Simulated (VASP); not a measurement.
## As3Se: single point with PBE

The system is As3Se.

```
As Se
1.0
     3.84843    2.22189    3.77684
    -3.84843    2.22189    3.77684
     0.00000   -4.44378    3.77684
As Se
6 2
Cartesian
  2.0660 -1.1928 6.8303
  0.0000 2.3856 6.8303
  -2.0660 -1.1928 6.8303
  -2.0660 1.1928 4.5002
  2.0660 1.1928 4.5002
  0.0000 -2.3856 4.5002
  0.0000 0.0000 3.3101
  0.0000 0.0000 8.0204
```

The cell was generated, and may not be a known phase.

| Item | Value |
| --- | --- |
| Program | VASP 6.6.1 |
| Task | single point |
| Functional | PBE |
| Potentials or basis | VASP PAW PBE potentials, release 64 (As, Se) |
| Cutoff | 500 eV |
| k mesh | 3 × 3 × 3 |
| Occupations | gaussian, width 0.2 eV |
| Spin | no spin polarisation |

```json
{"Pressure": "-0.1 GPa", "Largest force": "0.017 eV/Å", "Band gap on the k mesh": "zero (bands 21 and 22 overlap by 0.43 eV)"}
```

Forces in eV/Å, atoms in the order of the input:
```
As  -0.010  0.006 -0.013
As   0.000 -0.012 -0.013
As   0.010  0.006 -0.013
As   0.010 -0.006  0.013
As  -0.010 -0.006  0.013
As   0.000  0.012  0.013
Se   0.000  0.000 -0.006
Se   0.000  0.000  0.006
```

Stress tensor (GPa, compression positive):
```
-0.14  0.00  0.00
 0.00 -0.14  0.00
 0.00  0.00  0.09
```

Levels at points of the mesh, in eV from the Fermi level:
```csv
k point,band 19,band 20,band 21,band 22,band 23,band 24
"(0.00, 0.00, 0.00)",-2.68,-2.68,-0.11,0.28,1.39,1.39
```

It took 36 s on 1 thread of Intel Xeon 8481C, with other jobs on the host, peak memory 0.32 GiB.

Caveat: the k points lie up to 0.36 Å⁻¹ apart.
